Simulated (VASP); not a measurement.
Wanted: the native input for a VASP 6.6.1 run.

| Item | Value |
| --- | --- |
| Task | single point |
| Functional | PBE |
| Potentials or basis | VASP PAW PBE potentials, release 64 (Co, Si) |
| Cutoff | 520 eV |
| k mesh | 14 × 14 × 14 |
| Occupations | gaussian, width 0.1 eV |
| Spin | no spin polarisation |
| Dipole correction | no |
| Further INCAR settings | ALGO = Normal; EDIFF = 1e-06; NBANDS = 16 |

The structure of CoSi2 lies in POSCAR:

```
CoSi2
1.0
    0.0000000000      2.6799390440      2.6799390440
    2.6799390440      0.0000000000      2.6799390440
    2.6799390440      2.6799390440      0.0000000000
Co Si
1 2
Direct
    0.0000000000      0.0000000000      0.0000000000
    0.2500000000      0.2500000000      0.2500000000
    0.7500000000      0.7500000000      0.7500000000
```

The input as run:

INCAR

```
  PREC = Accurate
  ENCUT = 520
  EDIFF = 1E-6
  ISMEAR = 0
  SIGMA = 0.1
  LREAL = False
  LASPH = True
  NELM = 100
  ALGO = Normal
  ISIF = 2
  LWAVE = False
  LCHARG = False
  GGA = PE
  NBANDS = 16
```

KPOINTS

```
Automatic mesh
0
Gamma
  14 14 14
```

Potentials or basis: VASP PAW PBE potentials, release 64 (Co, Si).

Launch:

```sh
$ cat potpaw_PBE.64/Co/POTCAR potpaw_PBE.64/Si/POTCAR > POTCAR
$ mpirun -np 1 vasp_std > vasp.out
```

It gave:

```json
{
 "Pressure": "-0.2 GPa",
 "Band gap on the k mesh": "zero (an odd number of electrons rules out a gap without spin polarisation)"
}
```

Caveat: the run has no spin polarisation.

Wall time 120 s on 1 thread of Intel Xeon 8259CL, with other jobs on the host, peak memory 0.2 GiB.
